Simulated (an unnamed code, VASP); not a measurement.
## MgSi3N2: VASP beside the unnamed code

Contents of INCAR:

```
SYSTEM = MgSi3N2
ALGO = Normal
EDIFF = 1E-6
ENCUT = 520
GGA = PE
ISIF = 2
ISMEAR = 0
LASPH = .TRUE.
LCHARG = .FALSE.
LREAL = .FALSE.
LWAVE = .FALSE.
NBANDS = 21
NELM = 80
PREC = Accurate
SIGMA = 0.1
```

Contents of KPOINTS:

```
k-points
0
G
  6 6 6
  0 0 0
```

The input POSCAR:

```
MgSi3N2
1.0
    5.0268837100      0.0000000000      0.0000000000
   -2.5134418500      4.3534089900      0.0000000000
    0.0000000000      0.0000000000      3.5307300600
Mg Si N
1 3 2
Direct
    0.0000000000      0.0000000000      0.8888130200
    0.5000000000      0.5000000000      0.4595159900
    0.5000000000      0.0000000000      0.4595159900
    0.0000000000      0.5000000000      0.4595159900
    0.6666666700      0.3333333300      0.9631379800
    0.3333333300      0.6666666700      0.9631379800
```

Input for the unnamed code:

```yaml
crystal:
  lattice:
    - [5.02688371, 0.0, 0.0]
    - [-2.51344185, 4.35340899, 0.0]
    - [0.0, 0.0, 3.53073006]
  atoms:
    - { symbol: Mg, position: [0.0, 0.0, 0.88881302] }
    - { symbol: Si, position: [0.5, 0.5, 0.45951599] }
    - { symbol: Si, position: [0.5, 0.0, 0.45951599] }
    - { symbol: Si, position: [0.0, 0.5, 0.45951599] }
    - { symbol: "N", position: [0.66666667, 0.33333333, 0.96313798] }
    - { symbol: "N", position: [0.33333333, 0.66666667, 0.96313798] }
basis:
  ecutwfc: 420
kpoints:
  mp_grid: { grid: [6, 6, 6] }
hamiltonian:
  xc: pbe
scf:
  occupations: { method: gaussian, width: 0.1 }
  lower_state_search: "off"
output:
  forces: true
  stress: true
  eigenvalues: true
```

Change from the starting cell: species swapped into the ErCo3Ge2 type (P6mm, No. 183).

Alike in both runs: task single point; functional PBE; k mesh 6 × 6 × 6; occupations gaussian, width 0.1 eV; no spin polarisation.

|  | VASP | unnamed code |
| --- | --- | --- |
| version | VASP 6.6.1 | unnamed code |
| potentials or method | VASP PAW PBE potentials, release 64 (Mg, Si, N) | scalar-relativistic, plane waves, PAW |
| plane-wave cutoff (eV) | 520 | 420 |
| valence electrons in the cell | 24 | 32 |

The unnamed code gave:

| Property | Result |
| --- | --- |
| gap on the k mesh at the Fermi level (eV) | none |
| pressure (GPa) | -5.9 |
| traceless stress, the component that is largest in VASP (GPa) | -8.35 |
| rms of the force components (eV/Å) | 0.184 |

**Question.** Which values does VASP return?

**Answer.** gap on the k mesh at the Fermi level (eV): none; pressure (GPa): -6.0; traceless stress, the component that is largest in VASP (GPa): -8.29; rms of the force components (eV/Å): 0.183.

Atom by atom the forces differ by 0.001 eV/Å (rms over components). A gap of «none» marks a metal or a gap that the smearing closes. VASP's potentials hold 24 valence electrons a cell and the unnamed code's 32, so a difference there can come from the potentials and not from the codes.

Time and hardware:

|  | VASP | unnamed code |
| --- | --- | --- |
| wall time | not given | 6.7 s |
| run on | 1 core | 1 thread |
| processor | Intel Xeon Platinum 8259CL (Skylake/Cascade Lake) | AMD EPYC (Zen 3) |
| launch command | `mpirun -np 1 vasp_std > vasp.out` | `dft run input.yaml --threads 1 --pin off --max-ram 2560MiB --backend cpu --events-out ev --progress --plain --runs-dir out` |

Each time is that of a single run on a shared host, so it is rough. A run may also have computed things that aren't shown. The unnamed code was a development build.
